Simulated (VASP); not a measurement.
# SiC3 (Pm-3m) in VASP: a series of runs

Runs on SiC3. Level: PBE. Tasks: relaxation of cell and atoms, single point.

Program: VASP 6.6.1. These are calculated values, not measurements. Logs are shortened: lines on timing, memory, paths and dates and some standing lists are left out, and cuts for length are marked.

### 1 The cell of the first run

The structure is cubic, space group Pm-3m (No. 221). The conventional cell has a = 3.185 Å, b = 3.185 Å, c = 3.185 Å, α = 90.00°, β = 90.00°, γ = 90.00°. Si (site symmetry m-3m) has 12 C at 2.25 Å within 3.0 Å. C (site symmetry 4/mmm) has 4 Si at 2.25 Å and 8 C at 2.25 Å within 3.0 Å.

The cell was generated, and may not be a known phase.

### 2 Relaxation of cell and atoms, PBE

File INCAR:

```
PREC = Accurate
ENCUT = 600
EDIFF = 1E-7
ISMEAR = 0
SIGMA = 0.1
LREAL = False
LASPH = True
NELM = 120
ALGO = Normal
ISIF = 3
LWAVE = False
LCHARG = False
GGA = PE
IBRION = 2
NSW = 90
EDIFFG = -0.04
GGA_COMPAT = False
NELMIN = 4
```

File KPOINTS:

```
regular mesh
0
Gamma
  6 6 6
```

File POSCAR:

```
SiC3
1.0
    3.1854800547      0.0000000000      0.0000000000
    0.0000000000      3.1854800547      0.0000000000
    0.0000000000      0.0000000000      3.1854800547
Si C
1 3
Direct
    0.0000000000      0.0000000000      0.0000000000
    0.0000000000      0.5000000000      0.5000000000
    0.5000000000      0.0000000000      0.5000000000
    0.5000000000      0.5000000000      0.0000000000
```

Potentials or basis: VASP PAW PBE potentials, release 64 (Si, C).

Run with:

```sh
> cat potpaw_PBE.64/Si/POTCAR potpaw_PBE.64/C/POTCAR > POTCAR
> mpirun -np 1 vasp_std > vasp.out
```

OUTCAR:

```text
PREC = Accurate
   ENCUT = 600
   EDIFF = 1E-7
   ISMEAR = 0
   LREAL = False
   LASPH = True
   NELM = 120
   ISIF = 3
   GGA = PE
   IBRION = 2
   NSW = 90
   EDIFFG = -0.04
   NELMIN = 4

 ion  position               nearest neighbor table
   1  0.000  0.000  0.000-   2 2.25   3 2.25   4 2.25   2 2.25   3 2.25   2 2.25   4 2.25   2 2.25
                             3 2.25   4 2.25   3 2.25   4 2.25
   2  0.000  0.500  0.500-   1 2.25   1 2.25   1 2.25   1 2.25
   3  0.500  0.000  0.500-   1 2.25   1 2.25   1 2.25   1 2.25
   4  0.500  0.500  0.000-   1 2.25   1 2.25   1 2.25   1 2.25

  LATTYP: Found a simple cubic cell.
 ALAT       =     3.1854800547

  Lattice vectors:

 A1 = (   3.1854800547,   0.0000000000,   0.0000000000)
 A2 = (   0.0000000000,   3.1854800547,   0.0000000000)
 A3 = (   0.0000000000,   0.0000000000,   3.1854800547)

Analysis of symmetry for initial positions (statically):
=====================================================================
 Subroutine PRICEL returns:
 Original cell was already a primitive cell.

 Routine SETGRP: Setting up the symmetry group for a
 simple cubic supercell.

 Subroutine GETGRP returns: Found 48 space group operations
 (whereof 48 operations were pure point group operations)
 out of a pool of 48 trial point group operations.

The static configuration has the point symmetry O_h .

Analysis of symmetry for dynamics (positions and initial velocities):
=====================================================================
 Subroutine PRICEL returns:
 Original cell was already a primitive cell.

 Routine SETGRP: Setting up the symmetry group for a
 simple cubic supercell.

 Subroutine GETGRP returns: Found 48 space group operations
 (whereof 48 operations were pure point group operations)
 out of a pool of 48 trial point group operations.

The dynamic configuration has the point symmetry O_h .

 Subroutine INISYM returns: Found 48 space group operations
 (whereof 48 operations are pure point group operations),
 and found     1 'primitive' translations

----------------------------------------------------------------------------------------

                                     Primitive cell

  volume of cell :      32.3240

  direct lattice vectors                    reciprocal lattice vectors
     3.185480055  0.000000000  0.000000000     0.313924427  0.000000000  0.000000000
     0.000000000  3.185480055  0.000000000     0.000000000  0.313924427  0.000000000
     0.000000000  0.000000000  3.185480055     0.000000000  0.000000000  0.313924427

  length of vectors
     3.185480055  3.185480055  3.185480055     0.313924427  0.313924427  0.313924427

  position of ions in fractional coordinates (direct lattice)
     0.000000000  0.000000000  0.000000000
     0.000000000  0.500000000  0.500000000
     0.500000000  0.000000000  0.500000000
     0.500000000  0.500000000  0.000000000

  ion indices of the primitive-cell ions
   primitive index   ion index
                 1           1
                 2           2
                 3           3
                 4           4

----------------------------------------------------------------------------------------

 KPOINTS: regular mesh

Automatic generation of k-mesh.
 Grid dimensions read from file:
 generate k-points for:    6    6    6

 Generating k-lattice:

  Cartesian coordinates                     Fractional coordinates (reciprocal lattice)
     0.052320738  0.000000000  0.000000000     0.166666667  0.000000000  0.000000000
     0.000000000  0.052320738  0.000000000     0.000000000  0.166666667  0.000000000
     0.000000000  0.000000000  0.052320738     0.000000000  0.000000000  0.166666667

  Length of vectors
     0.052320738  0.052320738  0.052320738

  Shift w.r.t. Gamma in fractional coordinates (k-lattice)
     0.000000000  0.000000000  0.000000000

 Subroutine IBZKPT returns following result:
 ===========================================

 Found     20 irreducible k-points:

 Following reciprocal coordinates:
            Coordinates               Weight
  0.000000  0.000000  0.000000      1.000000
  0.166667  0.000000  0.000000      6.000000
  0.333333  0.000000  0.000000      6.000000
  0.500000  0.000000  0.000000      3.000000
  0.166667  0.166667  0.000000     12.000000
  0.333333  0.166667  0.000000     24.000000
[... 12 lines left out ...]
  0.500000  0.500000  0.333333      6.000000
  0.500000  0.500000  0.500000      1.000000
   k-points           NKPTS =     20   k-points in BZ     NKDIM =     20   number of bands    NBANDS=     12
   number of dos      NEDOS =    301   number of ions     NIONS =      4
   total plane-waves  NPLWV =  21952
   dimension x,y,z NGX =    28 NGY =   28 NGZ =   28
   dimension x,y,z NGXF=    56 NGYF=   56 NGZF=   56
   ions per type =               1   3
   NGX,Y,Z   is equivalent  to a cutoff of  14.61, 14.61, 14.61 a.u.
   NGXF,Y,Z  is equivalent  to a cutoff of  29.23, 29.23, 29.23 a.u.
 SYSTEM =  unknown system
   PREC   = accura    normal or accurate (medium, high low for compatibility)
   ISTART =      0    job   : 0-new  1-cont  2-samecut
   ICHARG =      2    charge: 1-file 2-atom 10-const
   ISPIN  =      1    spin polarized calculation?
   LNONCOLLINEAR =      F non collinear calculations
   LSORBIT =      F    spin-orbit coupling
   LASPH  =      T    aspherical Exc in radial PAW
   ENCUT  =  600.0 eV  44.10 Ry    6.64 a.u.   6.36  6.36  6.36*2*pi/ulx,y,z
   NELM   =    120;   NELMIN=  4; NELMDL= -5     # of ELM steps
   EDIFF  = 0.1E-06   stopping-criterion for ELM
   LREAL  =      F    real-space projection
   EDIFFG = -.4E-01   stopping-criterion for IOM
   NSW    =     90    number of steps for IOM
   IBRION =      2    ionic relax: 0-MD 1-quasi-New 2-CG
   NFREE  =      1    steps in history (QN), initial steepest desc. (CG)
   ISIF   =      3    stress and relaxation
   ISYM   =      2    0-nonsym 1-usesym 2-fastsym
   POTIM  = 0.5000    time-step for ionic-motion
   TEBEG  =    0.0;   TEEND  =   0.0 temperature during run
   PSTRESS=    0.0 pullay stress
   NELECT =      16.0000    total number of electrons
   NUPDOWN=      -1.0000    fix difference up-down
   EMIN   =  10.00;   EMAX   =-10.00  energy-range for DOS
   EFERMI =   0.00;   METHOD = LEGACY
   ISMEAR =     0;   SIGMA  =   0.10  broadening in eV -4-tet -1-fermi 0-gaus
   EFERMI_NEDOS =   21; number of points for ismear=-14 and -15
   IALGO  =     38    algorithm
   IMIX   =      4    mixing-type and parameters
     AMIX     =   0.40;   BMIX     =  1.00
     AMIX_MAG =   1.60;   BMIX_MAG =  1.00
  volume/ion in A,a.u.               =       8.08        54.53
  Fermi-wavevector in a.u.,A,eV,Ry     =   1.295010  2.447215 22.817678  1.677052
  Thomas-Fermi vector in A             =   2.426557
   LORBIT       =      0    0 simple, 1 ext, 2 COOP (PROOUT), +10 PAW based schemes
   GGA     = PE    functional components
   LHFCALC =     F    Hartree Fock is set to
   AEXX    =    0.0000 exact exchange contribution
   IVDW    =     0    specifies the selected vdW correction
   LEPSILON=     F    determine dielectric tensor
   LRPA    =     F    only Hartree local field effects (RPA)
 conjugate gradient relaxation of ions
 non-spin polarized calculation
 Gauss-broadening in eV      SIGMA  =   0.10
  energy-cutoff  :      600.00
  volume of cell :       32.32
 maximum number of plane-waves:      1108
 NGX is ok and might be reduce to    28

--------------------------------------- Ionic step        1  -------------------------------------------

 number of electron      16.0000000 magnetization

 Free energy of the ion-electron system (eV)
  ---------------------------------------------------
  ext. energy  EPLUGINS =         0.00000000
  ---------------------------------------------------
  free energy    TOTEN  =       -20.45639640 eV

  energy without entropy =      -20.44309168  energy(sigma->0) =      -20.44974404

 E-fermi :  10.1858     XC(G=0): -12.5990

 val. band max:       10.1585745862   @ k =   0.5000   0.1667   0.1667
 cond. band min:      10.2460197471   @ k =   0.1667   0.1667   0.0000
 fundamental gap:      0.0874451609
 Fermi energy:        10.1858009698

 k-point     1 :       0.0000    0.0000    0.0000
  band No.  band energies     occupation
      1      -8.4635      2.00000
      2       3.1903      2.00000
      3       3.1903      2.00000
      4       3.2716      2.00000
      5       3.2716      2.00000
      6       3.2716      2.00000
      7       8.6429      2.00000
      8      11.2456      0.00000
      9      11.2456      0.00000
     10      11.2456      0.00000
     11      13.7225      0.00000
     12      13.7225      0.00000
[... 356 lines left out ...]
  energy  without entropy=      -20.4544906359  energy(sigma->0) =      -20.46112328

--------------------------------------- Ionic step        3  -------------------------------------------

 number of electron      16.0000000 magnetization

 Free energy of the ion-electron system (eV)
  ---------------------------------------------------
  ext. energy  EPLUGINS =         0.00000000
  ---------------------------------------------------
  free energy    TOTEN  =       -20.46845132 eV

  energy without entropy =      -20.45526971  energy(sigma->0) =      -20.46186051

 E-fermi :   9.7923     XC(G=0): -12.4771

 val. band max:        9.7710509864   @ k =   0.5000   0.1667   0.1667
 cond. band min:       9.8707480591   @ k =   0.5000   0.3333   0.1667
 fundamental gap:      0.0996970728
 Fermi energy:         9.7923276133

 k-point     1 :       0.0000    0.0000    0.0000
  band No.  band energies     occupation
      1      -8.5160      2.00000
      2       2.8142      2.00000
      3       2.8142      2.00000
      4       3.0805      2.00000
      5       3.0805      2.00000
      6       3.0805      2.00000
      7       8.1671      2.00000
      8      10.8574      0.00000
      9      10.8574      0.00000
     10      10.8574      0.00000
     11      13.2563      0.00000
     12      13.2563      0.00000
[... 314 lines left out ...]
  FREE ENERGIE OF THE ION-ELECTRON SYSTEM (eV)
  ---------------------------------------------------
  free  energy   TOTEN  =       -20.4684513177 eV

  energy  without entropy=      -20.4552697099  energy(sigma->0) =      -20.46186051

 reached required accuracy - stopping structural energy minimisation
```

Run time: 15 s. Hardware: 1 thread of Intel Xeon (Emerald Rapids), shared host; peak memory 0.15 GiB.

Results:

```yaml
Free_energy: -20.4685 eV
Relaxed_volume: 8.30 Å³/atom
Relaxed_cell: a = 3.214 Å, b = 3.214 Å, c = 3.214 Å, α = 90.00°, β = 90.00°, γ = 90.00°
Space_group_after_relaxing_to_0.1_Å: Pm-3m (No. 221)
Energy_gained_by_relaxing: 3.0 meV/atom
Ionic_steps: 3
Pressure_after_relaxing: 0.0 GPa
Band_gap_on_the_k_mesh: zero (bands 8 and 9 overlap by 3.37 eV)
```

The path:
| step | energy change (eV) | largest force (eV/Å) | pressure (GPa) | volume (Å³) |
| --- | --- | --- | --- | --- |
| 1 | 0.0000 | 0.0000 | 4.54 | 32.32 |
| 2 | -0.0114 | 0.0000 | -1.03 | 33.41 |
| 3 | -0.0121 | 0.0000 | 0.00 | 33.19 |

Final structure:
```
Si C
1.0
     3.21374    0.00000    0.00000
     0.00000    3.21374    0.00000
     0.00000    0.00000    3.21374
Si C
1 3
Direct
  0.00000 0.00000 0.00000
  0.00000 0.50000 0.50000
  0.50000 0.00000 0.50000
  0.50000 0.50000 0.00000
```

### 3 Single point, PBE

This run uses another cell than the first one, of 8.29 Å³/atom.

File INCAR:

```
SYSTEM = SiC3
PREC = Accurate
ENCUT = 600
EDIFF = 1E-6
ISMEAR = 0
SIGMA = 0.1
LREAL = .False.
LASPH = .True.
NELM = 120
ALGO = Normal
ISIF = 2
LWAVE = .False.
LCHARG = .False.
GGA = PE
NBANDS = 16
GGA_COMPAT = .False.
```

File KPOINTS:

```
Automatic mesh
0
Gamma
  6 6 6
  0 0 0
```

File POSCAR:

```
SiC3
1.0
    3.2123259403      0.0000000000      0.0000000000
    0.0000000000      3.2123259403      0.0000000000
    0.0000000000      0.0000000000      3.2123259403
Si C
1 3
Direct
    0.0000000000      0.0000000000      0.0000000000
    0.0000000000      0.5000000000      0.5000000000
    0.5000000000      0.0000000000      0.5000000000
    0.5000000000      0.5000000000      0.0000000000
```

Potentials or basis: VASP PAW PBE potentials, release 64 (Si, C).

Run with:

```sh
> cat potpaw_PBE.64/Si/POTCAR potpaw_PBE.64/C/POTCAR > POTCAR
> mpirun -np 1 vasp_std > vasp.out
```

Wall time 19 s (1 thread of Intel Xeon (Emerald Rapids), shared host); peak memory 0.15 GiB.

The run converged. Its results:

| Quantity | Value |
| --- | --- |
| Free energy | -20.4693 eV |
| Pressure | 0.2 GPa |
| Band gap on the k mesh | zero (bands 8 and 9 overlap by 3.38 eV) |

Levels at points of the mesh, in eV from the Fermi level:
```tsv
k point	band 6	band 7	band 8	band 9	band 10	band 11
(0.00, 0.00, 0.00)	-6.72	-1.62	1.06	1.06	1.06	3.47
(0.50, 0.00, 0.00)	-3.26	-3.26	-2.41	-2.31	-0.04	3.49
(0.50, 0.50, 0.00)	-1.84	-1.22	-0.92	-0.92	-0.75	2.40
(0.50, 0.50, 0.50)	-8.82	-8.11	-5.76	4.80	4.80	4.80
```

The gap in the log of VASP goes by the Fermi energy; the results here count the filled bands.